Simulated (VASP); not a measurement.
Runs of VASP 6.6.1 on Mg3CdSe4. The structure is that of space group Pm-3m (No. 221), or close to it. The cells are those of the table. The cell was generated, and may not be a known phase.

```csv
task,cell,gap on the mesh (eV),pressure (GPa),relaxed volume (Å³/atom)
single point,"a = 5.600 Å, 8 atoms",none,(a),-
relaxation of cell and atoms,"relaxed from a = 5.512 Å, 8 atoms",none,0.0,21.90
relaxation of cell and atoms,"relaxed from a = 5.640 Å, 8 atoms",none,0.2,21.82
single point,"a = 5.597 Å, 8 atoms",none,0.0,-
```

Alike in all rows: level PBE; potentials or basis VASP PAW PBE potentials, release 64 (Mg, Cd, Se); no spin polarisation; k mesh 2 × 2 × 2; cutoff (eV) 600; smearing gaussian 0.15 eV.

**Question.** Fill in the values left out.

**Answer.** (a) -0.1.

Caveats: all runs use coarse meshes; semilocal functionals underestimate gaps, and a narrow one can read as zero.

A k mesh can miss the band edges, and the runs leave out spin-orbit coupling on Cd, Se.

A gap of «none» marks levels without a gap at the run's occupations.

Wall-clock times with 8 atoms in the input: PBE single point (2 runs), 36 to 39 s each; PBE cell relaxation (2 runs), 68 s to 2.2 min each. They ran on one MPI rank of Intel Xeon (Emerald Rapids) or Intel Xeon 8481C. Each time covers all that its run computed. The hosts were shared, so the times are rough.
